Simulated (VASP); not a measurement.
Set up this calculation in VASP 6.6.1, as the native input.

```yaml
Task: relaxation of cell and atoms
Functional: LDA
Potentials_or_basis: VASP PAW LDA potentials, release 64 (Pd)
Cutoff: 500 eV
k_mesh: 9 × 9 × 5
Occupations: fermi-dirac, width 0.05 eV
Spin: no spin polarisation
Target_pressure: 20 GPa
Dipole_correction: no
Further_INCAR_settings: ALGO = Normal; EDIFF = 1e-07; IBRION = 2; EDIFFG = -0.01; NSW = 80; ISIF = 3
```

The structure of Pd lies in POSCAR:

```
Pd
1.0
    2.7500000000      0.0000000000      0.0000000000
   -1.3750000000      2.3815698604      0.0000000000
    0.0000000000      0.0000000000      4.4907500000
Pd
2
Direct
    0.3333333333      0.6666666667      0.2500000000
    0.6666666667      0.3333333333      0.7500000000
```

This isn't the form of Pd at room conditions, which is fcc.

One way to write it, as run:

INCAR

```
PREC     = Accurate       # precision mode
ENCUT    = 500            # plane-wave cutoff, eV
EDIFF    = 1E-7           # SCF threshold, eV
ISMEAR   = -1             # smearing method
SIGMA    = 0.05           # smearing width, eV
LREAL    = F              # projectors in reciprocal space
LASPH    = T              # aspherical terms in the spheres
NELM     = 120            # most SCF steps
ALGO     = Normal         # electronic algorithm
ISIF     = 3              # what is computed and relaxed
LWAVE    = F              # write WAVECAR
LCHARG   = F              # write CHGCAR
GGA      = CA             # functional
IBRION   = 2              # ionic algorithm
NSW      = 80             # ionic steps
EDIFFG   = -0.01          # ionic threshold
PSTRESS  = 200.0        
GGA_COMPAT= F            
NELMIN   = 4
```

KPOINTS

```
Automatic mesh
0
Gamma
  9 9 5
```

Potentials or basis: VASP PAW LDA potentials, release 64 (Pd).

The run is started by

```bash
$ cat potpaw_LDA.64/Pd/POTCAR > POTCAR
$ mpirun -np 1 vasp_std > vasp.out
```

Results of the run:

```
Relaxed volume                                             : 13.22 Å³/atom
Relaxed cell                                               : a = 2.630 Å, b = 2.630 Å, c = 4.414 Å, α = 90.00°, β = 90.00°, γ = 120.00°
Space group after relaxing (to 0.1 Å)                      : P6_3/mmc (No. 194)
Energy change on relaxing (the run minimises the enthalpy) : +45.2 meV/atom
Ionic steps                                                : 10
Pressure after relaxing                                    : 20.0 GPa
Band gap on the k mesh                                     : zero (bands 10 and 11 overlap by 0.84 eV)
```

Caveat: the cell is relaxed towards a set pressure, so the run minimises the enthalpy, not the energy.

Wall time 51 s on 1 thread of Intel(R) Xeon(R) Processor (Emerald Rapids), on a shared host, peak memory 0.14 GiB.
